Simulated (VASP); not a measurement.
The system is FeO.

```
Fe O
1.0
     0.00000    2.16600    2.16600
     2.16600    0.00000    2.16600
     2.16600    2.16600    0.00000
Fe O
1 1
Direct
  0.00000 0.00000 0.00000
  0.50000 0.50000 0.50000
```

Base run:

```yaml
Program: VASP 6.6.1
Functional: PBE
Potentials_or_basis: VASP PAW PBE potentials, release 64 (Fe, O)
Cutoff: 600 eV
k_mesh: 9 × 9 × 9
Occupations: fermi-dirac, width 0.05 eV
Spin: collinear spin, ferromagnetic start
Starting_moments: "[6.1, 0.0] μB"
Fixed_moment: 6.1 μB
Hubbard_terms: Fe d U = 5.3 eV
```

Its results: pressure 50.3 GPa; net moment 6.10 μB per cell; site moments Fe +4.95; O +0.68 μB.

Task: The run is repeated on the same cell with these changes: fixed moment from 6.1 μB to none; moments at the start from [6.1, 0.0] to [0.4, 0.0]. What comes out?

Result: Pressure -3.6 GPa; net moment 4.00 μB per cell; site moments Fe +3.87; O +0.18 μB.

Caveats: a cell with one magnetic atom can't hold antiferromagnetic order, which such compounds often take; the cell stands under pressure (at least some runs); the total moment is fixed, so each spin has its own Fermi level and the state may be an excited one (at least some runs); the cell stands under tension (at least some runs).

Run times: of two timed runs behind this (PBE+U single point; inputs of 2 atoms), the shorter needed 19 s of wall time and the longer 57 s, on one MPI rank of AMD EPYC (Zen 3) or Intel Xeon 8481C. Launch command: `mpirun -np 1 vasp_std > vasp.out`. The hosts were shared, so the times are rough.
